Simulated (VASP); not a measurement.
Crystal: MnO.

```
Mn O
1.0
     2.96949    0.00000    0.00000
    -1.48474    2.57165    0.00000
     0.00000    0.00000    2.89807
Mn O
1 1
Direct
  0.00000 0.00000 0.00000
  0.66667 0.33333 0.50000
```

| Property | Result |
| --- | --- |
| Program | VASP 6.6.1 |
| Task | relaxation of cell and atoms |
| Functional | PBE-based screened hybrid with 25 % exact exchange |
| Potentials or basis | VASP PAW PBE potentials, release 64 (Mn_pv, O) |
| Cutoff | 600 eV |
| k mesh | 5 × 5 × 5 |
| Occupations | fermi-dirac, width 0.05 eV |
| Spin | collinear spin, ferromagnetic start |
| Starting moments | [4.0, 0.0] μB |

At the start: pressure -0.1 GPa; volume 11.07 Å³/atom.

**Question.** How do energy, volume and symmetry change on relaxing?

**Answer.** Over 5 steps the energy falls by 30.9 meV/atom and the volume is 11.17 Å³/atom (+1.0 %); space group P-6m2 (No. 187, to 0.1 Å) before and after; moment 5.00 μB per cell.

Step by step:
| step | energy change (eV) | largest force (eV/Å) | pressure (GPa) | volume (Å³) |
| --- | --- | --- | --- | --- |
| 1 | 0.0000 | 0.0000 | -0.10 | 22.13 |
| 2 | -0.0556 | 0.0000 | 2.44 | 22.07 |
| 3 | -0.0603 | 0.0000 | 1.80 | 22.09 |
| 4 | -0.0614 | 0.0000 | -0.87 | 22.47 |
| 5 | -0.0617 | 0.0000 | 0.00 | 22.34 |

Final structure:
```
Mn O
1.0
     3.03949    0.00000    0.00000
    -1.51974    2.63227    0.00000
     0.00000    0.00000    2.79246
Mn O
1 1
Direct
  0.00000 0.00000 0.00000
  0.66667 0.33333 0.50000
```

Caveat: the k points lie up to 0.48 Å⁻¹ apart in the final cell; the PAW data sets were made with another functional, which shifts forces and pressure a little; a cell with one magnetic atom can't hold antiferromagnetic order, which such compounds often take.

Cost: the VASP run behind this (2 atoms in its input) took 56 min on 2 MPI ranks of Intel Xeon Platinum 8488C (Sapphire Rapids). The command was `mpirun -np 2 vasp_std > vasp.out`. The host was shared, so the time is rough.
